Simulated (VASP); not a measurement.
Set up this calculation in VASP 6.6.1, as the native input.

```yaml
Task: single point
Functional: PBE
Potentials_or_basis: VASP PAW PBE potentials, release 64 (Sn_d, Te)
Cutoff: 500 eV
k_mesh: 4 × 4 × 4
Occupations: gaussian, width 0.2 eV
Spin: no spin polarisation
Dipole_correction: no
Further_INCAR_settings: ALGO = Normal; EDIFF = 1e-06; NBANDS = 20
```

The structure of SnTe2 lies in POSCAR:

```
SnTe2
1.0
    0.0000000000      3.7010376726      3.7010376726
    3.7010376726      0.0000000000      3.7010376726
    3.7010376726      3.7010376726      0.0000000000
Sn Te
1 2
Direct
    0.0000000000      0.0000000000      0.0000000000
    0.2500000000      0.2500000000      0.2500000000
    0.7500000000      0.7500000000      0.7500000000
```

One way to write it, as run:

INCAR

```
SYSTEM = SnTe2
  PREC = Accurate
  ENCUT = 500
  EDIFF = 1E-6
  ISMEAR = 0
  SIGMA = 0.2
  LREAL = .FALSE.
  LASPH = .TRUE.
  NELM = 120
  ALGO = Normal
  ISIF = 2
  LWAVE = .FALSE.
  LCHARG = .TRUE.
  GGA = PE
  LELF = .TRUE.
  LVHAR = .TRUE.
  NBANDS = 20
  GGA_COMPAT = .FALSE.
```

KPOINTS

```
regular mesh
0
G
  4 4 4
  0 0 0
```

Potentials or basis: VASP PAW PBE potentials, release 64 (Sn_d, Te).

Run with:

```sh
$ cat potpaw_PBE.64/Sn_d/POTCAR potpaw_PBE.64/Te/POTCAR > POTCAR
$ mpirun -np 1 vasp_std > vasp.out
```

It gave:

```json
{
 "Pressure": "0.8 GPa",
 "Band gap on the k mesh": "zero (bands 13 and 14 overlap by 2.10 eV)"
}
```

Caveat: the k points lie up to 0.37 Å⁻¹ apart, too coarse for converged energies and pressures of a metal; the structure was generated, so it needn't be the stable form of SnTe2; spin-orbit coupling is left out, which moves the levels of the heavy elements.

It took 23 s on 1 thread of Intel(R) Xeon(R) Processor (Emerald Rapids) (shared host), peak memory 0.24 GiB.
